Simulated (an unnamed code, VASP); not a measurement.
# Li2S: VASP beside the unnamed code

```
S Li
1.0
     0.00000    2.80606    2.80606
     2.80606    0.00000    2.80606
     2.80606    2.80606    0.00000
S Li
1 2
Direct
  0.00000 0.00000 0.00000
  0.75000 0.75000 0.75000
  0.25000 0.25000 0.25000
```

Change from the starting cell: volume scaled by 0.96.

Alike in both runs: task single point; functional PBEsol; k mesh 8 × 8 × 8; occupations fermi-dirac, width 0.05 eV; no spin polarisation.

```csv
,VASP,unnamed code
version,VASP 6.6.1,unnamed code
potentials or method,"VASP PAW PBE potentials, release 64 (S, Li_sv), cutoff 750 eV","all-electron LAPW, scalar-relativistic"
```

```tsv
	VASP	unnamed code	unnamed code less VASP
gap on the k mesh at the Fermi level (eV)	3.19	3.19	+0.001
least direct gap on the mesh (eV)	4.33	4.33	-0.003
pressure (GPa)	1.0	1.0	+0.01
```

VASP's potentials were made for PBE, not for PBEsol. The unnamed code ran all-electron here, and VASP with PAW potentials.

Time and hardware:

- unnamed code: 2.8 s of wall time on 2 threads of an Arm Neoverse N1, started by `dft run input.yaml --threads 2 --pin off --max-ram 8192MiB --backend cpu --events-out ev --progress --plain --runs-dir out`.

Each time is that of a single run on a host shared with other jobs, which can slow it. A time includes anything else that the run computed. The unnamed code was a development build.
